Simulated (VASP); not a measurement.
# MoS2 (P6_3/mmc) in VASP: notebook, part 2 of 2

VASP 6.6.1.

## Step 5: Single point, PBE (biaxial strain in the a-b plane: +4.0 %)

The input, INCAR:

```
SYSTEM = MoS2
ALGO     = Normal         ! electronic algorithm
EDIFF    = 1E-6           ! SCF threshold, eV
ENCUT    = 520            ! plane-wave cutoff, eV
GGA      = PE             ! functional
ISIF     = 2              ! what is computed and relaxed
ISMEAR   = 0              ! smearing method
LASPH    = .True.         ! aspherical terms in the spheres
LCHARG   = .True.         ! write CHGCAR
LELF     = .True.         ! ELF
LREAL    = .False.        ! projectors in reciprocal space
LVHAR    = .True.       
LWAVE    = .False.        ! write WAVECAR
NBANDS   = 35             ! bands
NELM     = 80             ! most SCF steps
PREC     = Accurate       ! precision mode
SIGMA    = 0.02           ! smearing width, eV
```

The input, KPOINTS:

```
k-points
0
Gamma
  12 12 2
  0 0 0
```

The input, POSCAR:

```
MoS2
1.0
    3.3124715189      0.0000000000      0.0000000000
   -1.6562357594      2.8686844847      0.0000000000
    0.0000000000      0.0000000000     14.4526125362
Mo S
2 4
Direct
    0.6666666667      0.3333333333      0.2500000000
    0.3333333333      0.6666666667      0.7500000000
    0.6666666667      0.3333333333      0.6442982713
    0.3333333333      0.6666666667      0.3557017287
    0.6666666667      0.3333333333      0.8557017287
    0.3333333333      0.6666666667      0.1442982713
```

Potentials or basis: VASP PAW PBE potentials, release 64 (Mo_sv, S).

On the command line:

```bash
$ cat potpaw_PBE.64/Mo_sv/POTCAR potpaw_PBE.64/S/POTCAR > POTCAR
$ mpirun -np 1 vasp_std > vasp.out
```

OUTCAR:

```text
SYSTEM = MoS2
   EDIFF = 1E-6
   ENCUT = 520
   GGA = PE
   ISIF = 2
   ISMEAR = 0
   LASPH = .True.
   LREAL = .False.
   NELM = 80
   PREC = Accurate

 ion  position               nearest neighbor table
   1  0.667  0.333  0.250-   4 2.45   6 2.45   4 2.45   6 2.45   4 2.45   6 2.45
   2  0.333  0.667  0.750-   3 2.45   5 2.45   3 2.45   5 2.45   3 2.45   5 2.45
   3  0.667  0.333  0.644-   2 2.45   2 2.45   2 2.45
   4  0.333  0.667  0.356-   1 2.45   1 2.45   1 2.45
   5  0.667  0.333  0.856-   2 2.45   2 2.45   2 2.45
   6  0.333  0.667  0.144-   1 2.45   1 2.45   1 2.45

  LATTYP: Found a hexagonal cell.
 ALAT       =     3.3124715189
 C/A-ratio  =     4.3630903553

  Lattice vectors:

 A1 = (   3.3124715189,   0.0000000000,   0.0000000000)
 A2 = (  -1.6562357594,   2.8686844847,   0.0000000000)
 A3 = (   0.0000000000,   0.0000000000,  14.4526125362)

Analysis of symmetry for initial positions (statically):
=====================================================================
 Subroutine PRICEL returns:
 Original cell was already a primitive cell.

 Routine SETGRP: Setting up the symmetry group for a
[... 175 lines left out ...]
  free energy    TOTEN  =       -43.44776567 eV

  energy without entropy =      -43.44776567  energy(sigma->0) =      -43.44776567

 E-fermi :   4.6680     XC(G=0):  -9.2347

 val. band max:        4.5888925098   @ k =   0.0000   0.0000   0.0000
 cond. band min:       5.2363046770   @ k =   0.3333   0.3333   0.5000
 fundamental gap:      0.6474121673
 Fermi energy:         4.6679604416

 k-point     1 :       0.0000    0.0000    0.0000
  band No.  band energies     occupation
      1     -56.9494      2.00000
      2     -56.9494      2.00000
      3     -31.0099      2.00000
      4     -31.0099      2.00000
      5     -30.9357      2.00000
      6     -30.9357      2.00000
[... 901 lines left out ...]
     34       7.8473      0.00000
     35      11.3002      0.00000

 [... further k-points ...]
[... 5 lines left out ...]
  --------------------------------------------------------------------------------------
  -------------------------------------------------------------------------------------
  Total       -6.8780412     -6.8780412     -0.5754579     -0.0000000      0.0000000      0.0000000
  in kB      -80.2405803    -80.2405803     -6.7134046     -0.0000000      0.0000000      0.0000000
  external PRESSURE =     -55.7315217 kB  Pullay stress =       0.0000000 kB

 VOLUME and BASIS-vectors are now :
 -----------------------------------------------------------------------------
  energy-cutoff  :      520.00
  volume of cell :      137.34
      direct lattice vectors                 reciprocal lattice vectors
     3.312471519  0.000000000  0.000000000     0.301889388  0.174295919  0.000000000
    -1.656235759  2.868684485  0.000000000     0.000000000  0.348591839  0.000000000
     0.000000000  0.000000000 14.452612536     0.000000000  0.000000000  0.069191643

 POSITION                                       TOTAL-FORCE (eV/Angst)
 -----------------------------------------------------------------------------------
      1.65624      0.95623      3.61315        -0.000000      0.000000      0.000000
     -0.00000      1.91246     10.83946         0.000000     -0.000000      0.000000
      1.65624      0.95623      9.31179         0.000000     -0.000000      0.086528
     -0.00000      1.91246      5.14082        -0.000000      0.000000     -0.086528
      1.65624      0.95623     12.36713         0.000000      0.000000     -0.086528
     -0.00000      1.91246      2.08549         0.000000      0.000000      0.086528
 -----------------------------------------------------------------------------------
    total drift:                               -0.000000      0.000000     -0.000000

  FREE ENERGIE OF THE ION-ELECTRON SYSTEM (eV)
  ---------------------------------------------------
  free  energy   TOTEN  =       -43.4477656697 eV

  energy  without entropy=      -43.4477656696  energy(sigma->0) =      -43.44776567
```

stdout:

```text
POSCAR found type information on POSCAR MoS
 POSCAR found :  2 types and       6 ions
 scaLAPACK will be used
 LDA part: xc-table for (Slater+PW92), standard interpolation
 POSCAR, INCAR and KPOINTS ok, starting setup
 FFT: planning ... GRIDC
 FFT: planning ... GRID_SOFT
 FFT: planning ... GRID
 WAVECAR not read
 entering main loop
```

Wall time 1.7 min (1 thread of Intel Xeon 6975P-C (Granite Rapids), shared host); peak memory 0.34 GiB.

Results:

```yaml
Free_energy: -43.4478 eV
Pressure: -5.6 GPa
Largest_force: 0.087 eV/Å
Band_gap_on_the_k_mesh: 0.65 eV (least direct gap 1.29 eV)
```

Forces on the atoms (eV/Å):
```
Mo   0.000  0.000  0.000
Mo   0.000  0.000  0.000
S    0.000  0.000  0.087
S    0.000  0.000 -0.087
S    0.000  0.000 -0.087
S    0.000  0.000  0.087
```

Caveat: the cell differs from its parent crystal (biaxial strain in the a-b plane: +4.0 %); the stress differs along the axes, from -8 to -1 GPa; this functional lacks dispersion, which binds layers or chains, so the pressure and a relaxed spacing across them are unreliable.

## Step 6: Single point, PBE

This run uses another cell than the first one, of 22.87 Å³/atom.

The input, INCAR:

```
PREC = Accurate ; ENCUT = 520
EDIFF = 1E-6 ; ISMEAR = 0
SIGMA = 0.02 ; LREAL = F
LASPH = T ; NELM = 60
ALGO = Normal ; ISIF = 2
LWAVE = F ; LCHARG = F
GGA = PE ; NBANDS = 35
```

The input, KPOINTS:

```
regular mesh
0
Gamma
  12 12 2
```

The input, POSCAR:

```
MoS2
1.0
    3.3124715189      0.0000000000      0.0000000000
   -1.6562357594      2.8686844847      0.0000000000
    0.0000000000      0.0000000000     14.4421240349
Mo S
2 4
Direct
    0.6666666667      0.3333333333      0.2500000000
    0.3333333333      0.6666666667      0.7500000000
    0.6666666667      0.3333333333      0.6445197080
    0.3333333333      0.6666666667      0.3554802920
    0.6666666667      0.3333333333      0.8554802920
    0.3333333333      0.6666666667      0.1445197080
```

Potentials or basis: VASP PAW PBE potentials, release 64 (Mo_sv, S).

On the command line:

```bash
$ cat potpaw_PBE.64/Mo_sv/POTCAR potpaw_PBE.64/S/POTCAR > POTCAR
$ mpirun -np 1 vasp_std > vasp.out
```

OUTCAR:

```text
PREC = Accurate
   ENCUT = 520
   EDIFF = 1E-6
   ISMEAR = 0
   LREAL = F
   LASPH = T
   NELM = 60
   ISIF = 2
   GGA = PE

 ion  position               nearest neighbor table
   1  0.667  0.333  0.250-   4 2.45   6 2.45   4 2.45   6 2.45   4 2.45   6 2.45
   2  0.333  0.667  0.750-   3 2.45   5 2.45   3 2.45   5 2.45   3 2.45   5 2.45
   3  0.667  0.333  0.645-   2 2.45   2 2.45   2 2.45
   4  0.333  0.667  0.355-   1 2.45   1 2.45   1 2.45
   5  0.667  0.333  0.855-   2 2.45   2 2.45   2 2.45
   6  0.333  0.667  0.145-   1 2.45   1 2.45   1 2.45

  LATTYP: Found a hexagonal cell.
 ALAT       =     3.3124715189
 C/A-ratio  =     4.3599239880

  Lattice vectors:

 A1 = (   3.3124715189,   0.0000000000,   0.0000000000)
 A2 = (  -1.6562357594,   2.8686844847,   0.0000000000)
 A3 = (   0.0000000000,   0.0000000000,  14.4421240349)

Analysis of symmetry for initial positions (statically):
=====================================================================
 Subroutine PRICEL returns:
 Original cell was already a primitive cell.

 Routine SETGRP: Setting up the symmetry group for a
 hexagonal supercell.

[... 173 lines left out ...]
  free energy    TOTEN  =       -43.44860725 eV

  energy without entropy =      -43.44860725  energy(sigma->0) =      -43.44860725

 E-fermi :   4.8961     XC(G=0):  -9.2340

 val. band max:        4.6099025968   @ k =   0.0000   0.0000   0.0000
 cond. band min:       5.2299242642   @ k =   0.3333   0.3333   0.5000
 fundamental gap:      0.6200216674
 Fermi energy:         4.8960755104

 k-point     1 :       0.0000    0.0000    0.0000
  band No.  band energies     occupation
      1     -56.9410      2.00000
      2     -56.9410      2.00000
      3     -31.0022      2.00000
      4     -31.0022      2.00000
      5     -30.9295      2.00000
      6     -30.9295      2.00000
[... 901 lines left out ...]
     34       7.8679      0.00000
     35      11.3061      0.00000

 [... further k-points ...]
[... 5 lines left out ...]
  --------------------------------------------------------------------------------------
  -------------------------------------------------------------------------------------
  Total       -6.7338475     -6.7338475     -0.1073441     -0.0000000      0.0000000      0.0000000
  in kB      -78.6154404    -78.6154404     -1.2532074     -0.0000000      0.0000000      0.0000000
  external PRESSURE =     -52.8280294 kB  Pullay stress =       0.0000000 kB

 VOLUME and BASIS-vectors are now :
 -----------------------------------------------------------------------------
  energy-cutoff  :      520.00
  volume of cell :      137.24
      direct lattice vectors                 reciprocal lattice vectors
     3.312471519  0.000000000  0.000000000     0.301889388  0.174295919  0.000000000
    -1.656235759  2.868684485  0.000000000     0.000000000  0.348591839  0.000000000
     0.000000000  0.000000000 14.442124035     0.000000000  0.000000000  0.069241893

 POSITION                                       TOTAL-FORCE (eV/Angst)
 -----------------------------------------------------------------------------------
      1.65624      0.95623      3.61053         0.000000     -0.000000      0.000000
     -0.00000      1.91246     10.83159        -0.000000      0.000000      0.000000
      1.65624      0.95623      9.30823         0.000000     -0.000000      0.009904
     -0.00000      1.91246      5.13389         0.000000      0.000000     -0.009904
      1.65624      0.95623     12.35495        -0.000000     -0.000000     -0.009904
     -0.00000      1.91246      2.08717         0.000000     -0.000000      0.009904
 -----------------------------------------------------------------------------------
    total drift:                               -0.000000      0.000000     -0.000000

  FREE ENERGIE OF THE ION-ELECTRON SYSTEM (eV)
  ---------------------------------------------------
  free  energy   TOTEN  =       -43.4486072493 eV

  energy  without entropy=      -43.4486072493  energy(sigma->0) =      -43.44860725
```

It took 1.7 min on 1 thread of Intel Xeon 6975P-C (Granite Rapids), shared host; peak memory 0.34 GiB.

Results:

- Free energy: -43.4486 eV
- Pressure: -5.3 GPa
- Largest force: 0.010 eV/Å
- Band gap on the k mesh: 0.62 eV (least direct gap 1.29 eV)

Forces in eV/Å, atoms in the order of the input:
```
Mo   0.000  0.000  0.000
Mo   0.000  0.000  0.000
S    0.000  0.000  0.010
S    0.000  0.000 -0.010
S    0.000  0.000 -0.010
S    0.000  0.000  0.010
```

Caveat: the stress differs along the axes, from -8 to -0 GPa; this functional lacks dispersion, which binds layers or chains, so the pressure and a relaxed spacing across them are unreliable. A k mesh can miss the band edges.

## Step 7: Single point, PBE (biaxial strain in the a-b plane: +6.0 %, then relaxed in part)

The input, INCAR:

```
PREC = Accurate ; ENCUT = 520
EDIFF = 1E-7 ; ISMEAR = 0
SIGMA = 0.02 ; LREAL = False
LASPH = True ; NELM = 100
ALGO = Normal ; ISIF = 2
LWAVE = False ; LCHARG = False
GGA = PE ; NBANDS = 35
```

The input, KPOINTS:

```
Automatic mesh
0
Gamma
  12 12 2
```

POSCAR: that of step 6 with these lines changed.

```diff
@@ -2,5 +2,5 @@
 1.0
-    3.3124715189      0.0000000000      0.0000000000
-   -1.6562357594      2.8686844847      0.0000000000
-    0.0000000000      0.0000000000     14.4421240349
+    3.3761728943      0.0000000000      0.0000000000
+   -1.6880864471      2.9238514940      0.0000000000
+    0.0000000000      0.0000000000     14.2749164804
 Mo S
```

On the command line:

```bash
$ cat potpaw_PBE.64/Mo_sv/POTCAR potpaw_PBE.64/S/POTCAR > POTCAR
$ mpirun -np 1 vasp_std > vasp.out
```

Wall time 1.8 min (1 thread of Intel Xeon 6975P-C (Granite Rapids), shared host); peak memory 0.34 GiB.

Results (log left out):

* Free energy: -43.1375 eV
* Pressure: -7.4 GPa
* Largest force: 0.007 eV/Å
* Band gap on the k mesh: 0.29 eV (least direct gap 1.14 eV)

Forces in eV/Å, atoms in the order of the input:
```
Mo   0.000  0.000  0.000
Mo   0.000  0.000  0.000
S    0.000  0.000  0.007
S    0.000  0.000 -0.007
S    0.000  0.000 -0.007
S    0.000  0.000  0.007
```

Stress tensor (GPa, compression positive):
```
-11.02   0.00   0.00
  0.00 -11.02   0.00
  0.00   0.00  -0.11
```

Levels at points of the mesh, in eV from the valence-band top:
```tsv
k point	band 22	band 23	band 24	band 25	band 26	band 27	band 28	band 29	band 30	band 31
(0.00, 0.00, 0.00)	-2.50	-2.17	-1.47	-0.35	0.00	1.67	1.67	1.67	1.67	2.03
(0.50, 0.00, 0.00)	-2.12	-2.07	-2.04	-1.19	-1.16	0.96	0.97	1.36	1.38	2.76
(0.00, 0.00, 0.50)	-2.50	-1.85	-1.85	-0.13	-0.13	1.67	1.67	1.67	1.67	2.04
(0.50, 0.00, 0.50)	-2.13	-2.06	-2.06	-1.17	-1.17	0.96	0.96	1.37	1.37	2.89
```

Caveat: the cell differs from its parent crystal (biaxial strain in the a-b plane: +6.0 %, then relaxed in part); the stress differs along the axes, from -11 to -0 GPa; this functional lacks dispersion, which binds layers or chains, so the pressure and a relaxed spacing across them are unreliable. A k mesh can miss the band edges.

## Step 8: Summary

```csv
task,cell,k mesh,cutoff (eV),smearing,gap on the mesh (eV),pressure (GPa),largest force (eV/Å)
relaxation of cell and atoms,"relaxed to 50 GPa from a = 2.939, b = 2.939, c = 10.695 Å, angles 90.0, 90.0, 120.0°, 6 atoms, atomic positions A",12 × 12 × 4,600,gaussian 0.1 eV,none,50.0,-
single point,"a = 3.249, b = 3.249, c = 14.591 Å, angles 90.0, 90.0, 120.0°, 6 atoms, atomic positions B",12 × 12 × 2,520,gaussian 0.02 eV,1.01,-2.9,0.01
single point,"a = 3.312, b = 3.312, c = 14.442 Å, angles 90.0, 90.0, 120.0°, 6 atoms, atomic positions C",12 × 12 × 2,520,gaussian 0.02 eV,0.62,-5.3,0.01
single point,"a = 3.312, b = 3.312, c = 14.453 Å, angles 90.0, 90.0, 120.0°, 6 atoms, atomic positions B",12 × 12 × 2,520,gaussian 0.02 eV,0.65,-5.6,0.09
single point,"a = 3.376, b = 3.376, c = 14.275 Å, angles 90.0, 90.0, 120.0°, 6 atoms, atomic positions C",12 × 12 × 2,520,gaussian 0.02 eV,0.29,-7.4,0.01
```

Alike in all rows: level PBE; potentials or basis VASP PAW PBE potentials, release 64 (Mo_sv, S); no spin polarisation.

Caveats: this functional lacks dispersion, which binds layers or chains, so the pressure and a relaxed spacing across them are unreliable (at least some runs); the cell is relaxed towards a set pressure, so the run minimises the enthalpy, not the energy (at least some runs); the stress differs along the axes, from -8 to -0 GPa (at least some runs); the stress differs along the axes, from -8 to -1 GPa (at least some runs); the stress differs along the axes, from -11 to -0 GPa (at least some runs).

Total energies depend on the potentials used, so only differences within one code and one set of settings carry meaning.

The gap in the log of VASP goes by the Fermi energy; the results here count the filled bands.